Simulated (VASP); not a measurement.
# Te2Mo in VASP: notebook

The runs below take Te2Mo through single point, with PBE+D3(BJ).

Program: VASP 6.6.1. These are calculated values, not measurements. Logs are shortened: lines on timing, memory, paths and dates and some standing lists are left out, and cuts for length are marked.

## 1. The cell of the first run

The cell holds a slab with vacuum, 3 atoms: a = 3.504 Å, b = 3.504 Å, c = 20.234 Å, α = 90.00°, β = 90.00°, γ = 120.00°.

## 2. Single point, PBE+D3(BJ)

Input file INCAR:

```
SYSTEM = Te2Mo
PREC = Accurate
ENCUT = 400
EDIFF = 1E-6
ISMEAR = 0
SIGMA = 0.05
LREAL = .FALSE.
LASPH = .TRUE.
NELM = 120
ALGO = Normal
ISIF = 2
LWAVE = .FALSE.
LCHARG = .FALSE.
LDIPOL = .TRUE.
IDIPOL = 3
DIPOL = 0.5 0.5 0.287
GGA = PE
IVDW = 12
NBANDS = 20
GGA_COMPAT = .FALSE.
NELMDL = -8
```

Input file KPOINTS:

```
regular mesh
0
G
  9 9 1
  0 0 0
```

Input file POSCAR:

```
Te2Mo
1.0
    3.5038814672      0.0000000000      0.0000000000
   -1.7519407336      3.0344503624      0.0000000000
    0.0000000000      0.0000000000     20.2338598412
Te Mo
2 1
Direct
    0.3333333333      0.6666666667      0.1976884307
    0.3333333333      0.6666666667      0.3772814431
    0.6666666667      0.3333333333      0.2874849369
```

Potentials or basis: VASP PAW PBE potentials, release 64 (Te, Mo_sv).

The run is started by

```console
cat potpaw_PBE.64/Te/POTCAR potpaw_PBE.64/Mo_sv/POTCAR > POTCAR
mpirun -np 1 vasp_std > vasp.out
```

OUTCAR:

```text
SYSTEM = Te2Mo
   PREC = Accurate
   ENCUT = 400
   EDIFF = 1E-6
   ISMEAR = 0
   LREAL = .FALSE.
   LASPH = .TRUE.
   NELM = 120
   ISIF = 2
   GGA = PE
   IVDW = 12
   NELMDL = -8
 IVDW          = 12

 ion  position               nearest neighbor table
   1  0.333  0.667  0.198-   3 2.72   3 2.72   3 2.72   2 3.63
   2  0.333  0.667  0.377-   3 2.72   3 2.72   3 2.72   1 3.63
   3  0.667  0.333  0.287-   1 2.72   2 2.72   1 2.72   2 2.72   1 2.72   2 2.72

  LATTYP: Found a hexagonal cell.
 ALAT       =     3.5038814672
 C/A-ratio  =     5.7746987250

  Lattice vectors:

 A1 = (   3.5038814672,   0.0000000000,   0.0000000000)
 A2 = (  -1.7519407336,   3.0344503624,   0.0000000000)
 A3 = (   0.0000000000,   0.0000000000,  20.2338598412)

Analysis of symmetry for initial positions (statically):
=====================================================================
 Subroutine PRICEL returns:
 Original cell was already a primitive cell.

 Routine SETGRP: Setting up the symmetry group for a
 hexagonal supercell.

 Subroutine GETGRP returns: Found 12 space group operations
 (whereof  6 operations were pure point group operations)
 out of a pool of 24 trial point group operations.

The static configuration has the point symmetry C_3v.
 The point group associated with its full space group is D_3h.

Analysis of symmetry for dynamics (positions and initial velocities):
=====================================================================
 Subroutine PRICEL returns:
 Original cell was already a primitive cell.

 Routine SETGRP: Setting up the symmetry group for a
 hexagonal supercell.

 Subroutine GETGRP returns: Found 12 space group operations
 (whereof  6 operations were pure point group operations)
 out of a pool of 24 trial point group operations.

The dynamic configuration has the point symmetry C_3v.
 The point group associated with its full space group is D_3h.

 Subroutine INISYM returns: Found 12 space group operations
 (whereof  6 operations are pure point group operations),
 and found     1 'primitive' translations

----------------------------------------------------------------------------------------

                                     Primitive cell

  volume of cell :     215.1336

  direct lattice vectors                    reciprocal lattice vectors
     3.503881467  0.000000000  0.000000000     0.285397782  0.164774486  0.000000000
    -1.751940734  3.034450362  0.000000000     0.000000000  0.329548973  0.000000000
     0.000000000  0.000000000 20.233859841     0.000000000  0.000000000  0.049422108

  length of vectors
     3.503881467  3.503881467 20.233859841     0.329548973  0.329548973  0.049422108

  position of ions in fractional coordinates (direct lattice)
     0.333333333  0.666666667  0.197688431
     0.333333333  0.666666667  0.377281443
     0.666666667  0.333333333  0.287484937

  ion indices of the primitive-cell ions
   primitive index   ion index
                 1           1
                 2           2
                 3           3

----------------------------------------------------------------------------------------

 KPOINTS: regular mesh

Automatic generation of k-mesh.
 Grid dimensions read from file:
 generate k-points for:    9    9    1

 Generating k-lattice:

  Cartesian coordinates                     Fractional coordinates (reciprocal lattice)
     0.031710865  0.018308276  0.000000000     0.111111111  0.000000000  0.000000000
     0.000000000  0.036616553  0.000000000     0.000000000  0.111111111  0.000000000
     0.000000000  0.000000000  0.049422108     0.000000000  0.000000000  1.000000000

  Length of vectors
     0.036616553  0.036616553  0.049422108

  Shift w.r.t. Gamma in fractional coordinates (k-lattice)
     0.000000000  0.000000000  0.000000000

 Subroutine IBZKPT returns following result:
 ===========================================

 Found     12 irreducible k-points:

 Following reciprocal coordinates:
            Coordinates               Weight
  0.000000  0.000000  0.000000      1.000000
  0.111111  0.000000  0.000000      6.000000
  0.222222  0.000000  0.000000      6.000000
  0.333333  0.000000  0.000000      6.000000
  0.444444  0.000000  0.000000      6.000000
  0.111111  0.111111  0.000000      6.000000
  0.222222  0.111111  0.000000     12.000000
  0.333333  0.111111  0.000000     12.000000
  0.444444  0.111111  0.000000      6.000000
  0.222222  0.222222  0.000000      6.000000
  0.333333  0.222222  0.000000     12.000000
  0.333333  0.333333  0.000000      2.000000
   k-points           NKPTS =     12   k-points in BZ     NKDIM =     12   number of bands    NBANDS=     20
   number of dos      NEDOS =    301   number of ions     NIONS =      3
   total plane-waves  NPLWV =  80640
   dimension x,y,z NGX =    24 NGY =   24 NGZ =  140
   dimension x,y,z NGXF=    48 NGYF=   48 NGZF=  280
   ions per type =               2   1
   NGX,Y,Z   is equivalent  to a cutoff of  11.39, 11.39, 11.50 a.u.
   NGXF,Y,Z  is equivalent  to a cutoff of  22.77, 22.77, 23.01 a.u.
 SYSTEM =  Te2Mo
   PREC   = accura    normal or accurate (medium, high low for compatibility)
   ISTART =      0    job   : 0-new  1-cont  2-samecut
   ICHARG =      2    charge: 1-file 2-atom 10-const
   ISPIN  =      1    spin polarized calculation?
   LNONCOLLINEAR =      F non collinear calculations
   LSORBIT =      F    spin-orbit coupling
   LASPH  =      T    aspherical Exc in radial PAW
   ENCUT  =  400.0 eV  29.40 Ry    5.42 a.u.   5.71  5.71 33.00*2*pi/ulx,y,z
   NELM   =    120;   NELMIN=  2; NELMDL= -8     # of ELM steps
   EDIFF  = 0.1E-05   stopping-criterion for ELM
   LREAL  =      F    real-space projection
   EDIFFG = 0.1E-04   stopping-criterion for IOM
   NSW    =      0    number of steps for IOM
   IBRION =     -1    ionic relax: 0-MD 1-quasi-New 2-CG
   NFREE  =      0    steps in history (QN), initial steepest desc. (CG)
   ISIF   =      2    stress and relaxation
   ISYM   =      2    0-nonsym 1-usesym 2-fastsym
   POTIM  = 0.5000    time-step for ionic-motion
   TEBEG  =    0.0;   TEEND  =   0.0 temperature during run
   PSTRESS=    0.0 pullay stress
   NELECT =      26.0000    total number of electrons
   NUPDOWN=      -1.0000    fix difference up-down
   EMIN   =  10.00;   EMAX   =-10.00  energy-range for DOS
   EFERMI =   0.00;   METHOD = LEGACY
   ISMEAR =     0;   SIGMA  =   0.05  broadening in eV -4-tet -1-fermi 0-gaus
   EFERMI_NEDOS =   21; number of points for ismear=-14 and -15
   IALGO  =     38    algorithm
   IMIX   =      4    mixing-type and parameters
     AMIX     =   0.40;   BMIX     =  1.00
     AMIX_MAG =   1.60;   BMIX_MAG =  1.00
  volume/ion in A,a.u.               =      71.71       483.93
  Fermi-wavevector in a.u.,A,eV,Ry     =   0.809400  1.529544  8.913563  0.655128
  Thomas-Fermi vector in A             =   1.918384
   LORBIT       =      0    0 simple, 1 ext, 2 COOP (PROOUT), +10 PAW based schemes
   GGA     = PE    functional components
   LHFCALC =     F    Hartree Fock is set to
   AEXX    =    0.0000 exact exchange contribution
   IVDW    =    12    specifies the selected vdW correction
   LEPSILON=     F    determine dielectric tensor
   LRPA    =     F    only Hartree local field effects (RPA)
 non-spin polarized calculation
 Gauss-broadening in eV      SIGMA  =   0.05
  energy-cutoff  :      400.00
  volume of cell :      215.13
 maximum number of plane-waves:      3920
 NGX is ok and might be reduce to    24

 dipolmoment           0.000000      0.000000      0.000043 electrons x Angstroem

 number of electron      26.0000007 magnetization

 dipolmoment           0.000000      0.000000     -0.000001 electrons x Angstroem

 Free energy of the ion-electron system (eV)
  ---------------------------------------------------
  ext. energy  EPLUGINS =         0.00000000
  ---------------------------------------------------
  free energy    TOTEN  =       -18.00678375 eV

  energy without entropy =      -18.00678375  energy(sigma->0) =      -18.00678375

 E-fermi :  -0.0737     XC(G=0):  -4.1837

 val. band max:       -0.3647112527   @ k =   0.3333   0.3333   0.0000
 cond. band min:       0.8239663440   @ k =   0.3333   0.3333   0.0000
 fundamental gap:      1.1886775967
 Fermi energy:        -0.0737110731

 k-point     1 :       0.0000    0.0000    0.0000
  band No.  band energies     occupation
      1     -61.0145      2.00000
      2     -35.1939      2.00000
      3     -35.0504      2.00000
      4     -35.0504      2.00000
      5     -13.0683      2.00000
      6     -12.1382      2.00000
[... 12 lines left out ...]
     19       4.0989      0.00000
     20       4.8581      0.00000

 k-point     2 :       0.1111    0.0000    0.0000
  band No.  band energies     occupation
      1     -61.0133      2.00000
      2     -35.1904      2.00000
      3     -35.0664      2.00000
      4     -35.0541      2.00000
      5     -12.8930      2.00000
      6     -12.0149      2.00000
[... 12 lines left out ...]
     19       4.3111      0.00000
     20       5.0844      0.00000

 k-point     3 :       0.2222    0.0000    0.0000
  band No.  band energies     occupation
      1     -61.0102      2.00000
      2     -35.1816      2.00000
      3     -35.1064      2.00000
      4     -35.0635      2.00000
      5     -12.3966      2.00000
      6     -11.6672      2.00000
[... 12 lines left out ...]
     19       4.9081      0.00000
     20       5.6281      0.00000

 k-point     4 :       0.3333    0.0000    0.0000
  band No.  band energies     occupation
      1     -61.0068      2.00000
      2     -35.1715      2.00000
      3     -35.1514      2.00000
      4     -35.0741      2.00000
      5     -11.6924      2.00000
      6     -11.1841      2.00000
[... 153 lines left out ...]
 k-point    11 :       0.3333    0.2222    0.0000
  band No.  band energies     occupation
      1     -61.0035      2.00000
      2     -35.1648      2.00000
      3     -35.1621      2.00000
      4     -35.1130      2.00000
      5     -10.8363      2.00000
      6     -10.6023      2.00000
[... 12 lines left out ...]
     19       5.9809      0.00000
     20       6.6177      0.00000

 k-point    12 :       0.3333    0.3333    0.0000
  band No.  band energies     occupation
      1     -61.0029      2.00000
      2     -35.1604      2.00000
      3     -35.1521      2.00000
      4     -35.1353      2.00000
      5     -10.6567      2.00000
      6     -10.4761      2.00000
[... 12 lines left out ...]
     19       4.7716      0.00000
     20       6.9303      0.00000

------------------------ aborting loop because EDIFF is reached ----------------------------------------

 vacuum level on the upper side and lower side of the slab       (xc-potential included)        -0.100        -0.102

 Edisp (eV)   -1.20385

 E8    (eV) :    -0.5852

  FORCE on cell =-STRESS in cart. coord.  units (eV):
  Direction    XX          YY          ZZ          XY          YZ          ZX
  --------------------------------------------------------------------------------------
  -------------------------------------------------------------------------------------
  Total      -0.09644    -0.09644    -0.06482    -0.00000    -0.00000     0.00000
  in kB      -0.71822    -0.71822    -0.48273    -0.00000    -0.00000     0.00000
  external pressure =       -0.64 kB  Pullay stress =        0.00 kB

 VOLUME and BASIS-vectors are now :
 -----------------------------------------------------------------------------
  energy-cutoff  :      400.00
  volume of cell :      215.13
      direct lattice vectors                 reciprocal lattice vectors
     3.503881467  0.000000000  0.000000000     0.285397782  0.164774486  0.000000000
    -1.751940734  3.034450362  0.000000000     0.000000000  0.329548973  0.000000000
     0.000000000  0.000000000 20.233859841     0.000000000  0.000000000  0.049422108

 POSITION                                       TOTAL-FORCE (eV/Angst)
 -----------------------------------------------------------------------------------
     -0.00000      2.02297      4.00000         0.000000     -0.000000     -0.015358
     -0.00000      2.02297      7.63386         0.000000     -0.000000      0.015358
      1.75194      1.01148      5.81693        -0.000000      0.000000      0.000000
 -----------------------------------------------------------------------------------
    total drift:                               -0.000000      0.000000     -0.000013

  FREE ENERGIE OF THE ION-ELECTRON SYSTEM (eV)
  ---------------------------------------------------
  free  energy   TOTEN  =       -19.2106364941 eV

  energy  without entropy=      -19.2106364941  energy(sigma->0) =      -19.21063649

 vacuum level on the upper side and lower side of the slab         4.400         4.397
```

Wall time 74 s (1 thread of Intel Xeon 8481C, shared host); peak memory 0.27 GiB.

What came out:

```
Free energy                : -19.2106 eV
Largest force              : 0.015 eV/Å
Band gap on the k mesh     : 1.19 eV
Dispersion energy per atom : -0.401 eV
```

Forces on the atoms (eV/Å):
```
Te   0.000  0.000 -0.015
Te   0.000  0.000  0.015
Mo   0.000  0.000  0.000
```

Levels at points of the mesh, in eV from the valence-band top:
```
           k point  band 10  band 11  band 12  band 13  band 14  band 15  band 16  band 17
(0.00, 0.00, 0.00)    -1.60    -0.82    -0.82    -0.58     3.21     3.21     3.48     3.48
```

Caveat: spin-orbit coupling is left out, which moves the levels of the heavy elements.

## 3. Single point, PBE+D3(BJ)

This run uses another cell than the first one.

Input file INCAR:

```
PREC = Accurate
ENCUT = 400
EDIFF = 1E-6
ISMEAR = 0
SIGMA = 0.05
LREAL = False
LASPH = True
NELM = 120
ALGO = Normal
ISIF = 2
LWAVE = False
LCHARG = False
LDIPOL = True
IDIPOL = 3
DIPOL = 0.5 0.5 0.304
GGA = PE
IVDW = 12
NBANDS = 20
GGA_COMPAT = False
NELMDL = -8
```

Input file KPOINTS:

```
regular mesh
0
Gamma
  9 9 1
```

Input file POSCAR:

```
Te2Mo
1.0
    3.5038814672      0.0000000000      0.0000000000
   -1.7519407336      3.0344503624      0.0000000000
    0.0000000000      0.0000000000     19.1338598412
Te Mo
2 1
Direct
    0.3333333333      0.6666666667      0.2090534808
    0.3333333333      0.6666666667      0.3989712428
    0.6666666667      0.3333333333      0.3040123618
```

Potentials or basis: VASP PAW PBE potentials, release 64 (Te, Mo_sv).

The run is started by

```console
cat potpaw_PBE.64/Te/POTCAR potpaw_PBE.64/Mo_sv/POTCAR > POTCAR
mpirun -np 1 vasp_std > vasp.out
```

OUTCAR:

```text
PREC = Accurate
   ENCUT = 400
   EDIFF = 1E-6
   ISMEAR = 0
   LREAL = False
   LASPH = True
   NELM = 120
   ISIF = 2
   GGA = PE
   IVDW = 12
   NELMDL = -8
 IVDW          = 12

 ion  position               nearest neighbor table
   1  0.333  0.667  0.209-   3 2.72   3 2.72   3 2.72   2 3.63
   2  0.333  0.667  0.399-   3 2.72   3 2.72   3 2.72   1 3.63
   3  0.667  0.333  0.304-   1 2.72   2 2.72   1 2.72   2 2.72   1 2.72   2 2.72

  LATTYP: Found a hexagonal cell.
 ALAT       =     3.5038814672
 C/A-ratio  =     5.4607611645

  Lattice vectors:

 A1 = (   3.5038814672,   0.0000000000,   0.0000000000)
 A2 = (  -1.7519407336,   3.0344503624,   0.0000000000)
 A3 = (   0.0000000000,   0.0000000000,  19.1338598412)

Analysis of symmetry for initial positions (statically):
=====================================================================
 Subroutine PRICEL returns:
 Original cell was already a primitive cell.

 Routine SETGRP: Setting up the symmetry group for a
 hexagonal supercell.

 Subroutine GETGRP returns: Found 12 space group operations
 (whereof  6 operations were pure point group operations)
[... 163 lines left out ...]
 cond. band min:       1.0811512005   @ k =   0.3333   0.3333   0.0000
 fundamental gap:      1.1887076497
 Fermi energy:         0.1835819255

 k-point     1 :       0.0000    0.0000    0.0000
  band No.  band energies     occupation
      1     -60.7573      2.00000
      2     -34.9368      2.00000
      3     -34.7932      2.00000
      4     -34.7932      2.00000
      5     -12.8112      2.00000
      6     -11.8811      2.00000
[... 265 lines left out ...]
     19       5.0287      0.00000
     20       7.1876      0.00000

------------------------ aborting loop because EDIFF is reached ----------------------------------------

 vacuum level on the upper side and lower side of the slab       (xc-potential included)        -0.132        -0.134

 Edisp (eV)   -1.20448

 E8    (eV) :    -0.5852

  FORCE on cell =-STRESS in cart. coord.  units (eV):
  Direction    XX          YY          ZZ          XY          YZ          ZX
  --------------------------------------------------------------------------------------
  -------------------------------------------------------------------------------------
  Total      -0.09619    -0.09619    -0.06759     0.00000     0.00000     0.00000
  in kB      -0.75757    -0.75757    -0.53230     0.00000     0.00000     0.00000
  external pressure =       -0.68 kB  Pullay stress =        0.00 kB

 VOLUME and BASIS-vectors are now :
 -----------------------------------------------------------------------------
  energy-cutoff  :      400.00
  volume of cell :      203.44
      direct lattice vectors                 reciprocal lattice vectors
     3.503881467  0.000000000  0.000000000     0.285397782  0.164774486  0.000000000
    -1.751940734  3.034450362  0.000000000     0.000000000  0.329548973  0.000000000
     0.000000000  0.000000000 19.133859841     0.000000000  0.000000000  0.052263370

 POSITION                                       TOTAL-FORCE (eV/Angst)
 -----------------------------------------------------------------------------------
     -0.00000      2.02297      4.00000         0.000000      0.000000     -0.015132
     -0.00000      2.02297      7.63386         0.000000      0.000000      0.015132
      1.75194      1.01148      5.81693        -0.000000     -0.000000     -0.000000
 -----------------------------------------------------------------------------------
    total drift:                               -0.000000      0.000000     -0.000075

  FREE ENERGIE OF THE ION-ELECTRON SYSTEM (eV)
  ---------------------------------------------------
  free  energy   TOTEN  =       -19.2113490639 eV

  energy  without entropy=      -19.2113490639  energy(sigma->0) =      -19.21134906

 vacuum level on the upper side and lower side of the slab         4.635         4.634
```

OSZICAR:

```text
N       E                     dE             d eps       ncg     rms          rms(c)
DAV:   1     0.108795886561E+03    0.10880E+03   -0.11712E+04   672   0.826E+02
DAV:   2    -0.109035230444E+02   -0.11970E+03   -0.11743E+03   644   0.188E+02
DAV:   3    -0.185200368943E+02   -0.76165E+01   -0.75579E+01   660   0.399E+01
[... 17 lines left out ...]
DAV:  21    -0.180068366148E+02   -0.18574E-04   -0.18069E-06   508   0.365E-03    0.131E-03
DAV:  22    -0.180068523143E+02   -0.15699E-04   -0.43257E-07   448   0.233E-03    0.958E-04
DAV:  23    -0.180068660188E+02   -0.13705E-04   -0.73748E-07   440   0.204E-03    0.756E-04
DAV:  24    -0.180068686146E+02   -0.25958E-05   -0.11981E-07   420   0.987E-04    0.210E-04
DAV:  25    -0.180068695184E+02   -0.90379E-06   -0.39050E-08   376   0.463E-04
   1 F= -.19211349E+02 E0= -.19211349E+02  d E =-.131326E-17
```

stdout:

```text
POSCAR found type information on POSCAR TeMo
 POSCAR found :  2 types and       3 ions
 scaLAPACK will be used
 LDA part: xc-table for (Slater+PW92), standard interpolation
 POSCAR, INCAR and KPOINTS ok, starting setup
 FFT: planning ... GRIDC
 FFT: planning ... GRID_SOFT
 FFT: planning ... GRID
 WAVECAR not read
 entering main loop
```

Wall time 60 s (1 thread of Intel Xeon 8481C, shared host); peak memory 0.26 GiB.

What came out:

- Free energy: -19.2113 eV
- Largest force: 0.015 eV/Å
- Band gap on the k mesh: 1.19 eV
- Dispersion energy per atom: -0.401 eV

Forces in eV/Å, atoms in the order of the input:
```
Te   0.000  0.000 -0.015
Te   0.000  0.000  0.015
Mo   0.000  0.000  0.000
```

Caveat: spin-orbit coupling is left out, which moves the levels of the heavy elements.

(Part 1 of 2 ends here.)
